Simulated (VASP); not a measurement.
Here is a VASP 6.6.1 calculation.

The input INCAR:

```
PREC = Accurate ; ENCUT = 500
EDIFF = 1E-6 ; ISMEAR = 0
SIGMA = 0.1 ; LREAL = False
LASPH = True ; NELM = 120
ALGO = Normal ; ISIF = 2
LWAVE = False ; LCHARG = False
NBANDS = 11 ; GGA_COMPAT = False
```

File KPOINTS:

```
regular mesh
0
Gamma
  8 8 8
```

POSCAR

```
Pt
1.0
    0.0000000000      1.9609000000      1.9609000000
    1.9609000000      0.0000000000      1.9609000000
    1.9609000000      1.9609000000      0.0000000000
Pt
1
Direct
    0.0000000000      0.0000000000      0.0000000000
```

Potentials or basis: VASP PAW LDA potentials, release 64 (Pt).

The run is started by

```console
$ cat potpaw_LDA.64/Pt/POTCAR > POTCAR
$ mpirun -np 1 vasp_std > vasp.out
```

Question: Estimate the pressure.

Answer: -6.2 GPa.

Question: Predict the band gap on the k mesh.

Answer: Zero (bands 5 and 6 overlap by 2.22 eV).

Caveat: the cell stands under tension; spin-orbit coupling is left out, which moves the levels of the heavy elements.

The LDA single point behind this took 2.8 s of wall time on one MPI rank of Intel Xeon 8481C. The host was shared with other jobs.
